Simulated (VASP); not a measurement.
Write the native input for VASP 6.6.1 that does the following.

| Item | Value |
| --- | --- |
| Task | single point |
| Functional | PBE |
| Potentials or basis | VASP PAW PBE potentials, release 64 (Zn, Se) |
| Cutoff | 520 eV |
| k mesh | 4 × 4 × 4 |
| Occupations | gaussian, width 0.01 eV |
| Spin | no spin polarisation |
| Dipole correction | no |
| Further INCAR settings | ALGO = Normal; EDIFF = 1e-06; NBANDS = 16 |

The structure of ZnSe lies in POSCAR:

```
ZnSe
1.0
   -0.0177026542      2.8324246769      2.8324246769
    2.8324246769     -0.0177026542      2.8324246769
    2.8147220227      2.8147220227      0.0000000000
Zn Se
1 1
Direct
   -0.0010593292     -0.0010593292      0.0010593292
    0.2510593292      0.2510593292      0.2489406708
```

This cell differs from its parent crystal: shear xy strain -1.2%.

The input as run:

INCAR

```
PREC = Accurate
ENCUT = 520
EDIFF = 1E-6
ISMEAR = 0
SIGMA = 0.01
LREAL = F
LASPH = T
NELM = 60
ALGO = Normal
ISIF = 2
LWAVE = F
LCHARG = F
GGA = PE
NBANDS = 16
```

KPOINTS

```
regular mesh
0
Gamma
  4 4 4
```

Potentials or basis: VASP PAW PBE potentials, release 64 (Zn, Se).

Launch:

```console
$ cat potpaw_PBE.64/Zn/POTCAR potpaw_PBE.64/Se/POTCAR > POTCAR
$ mpirun -np 1 vasp_std > vasp.out
```

It gave:

- Pressure: 2.8 GPa
- Largest force: 0.004 eV/Å
- Band gap on the k mesh: 1.25 eV

Caveat: the k points lie up to 0.48 Å⁻¹ apart; the cell differs from its parent crystal (shear xy strain -1.2%).

Wall time 19 s on 1 thread of Intel Xeon 8259CL, with other jobs on the host, peak memory 0.17 GiB.
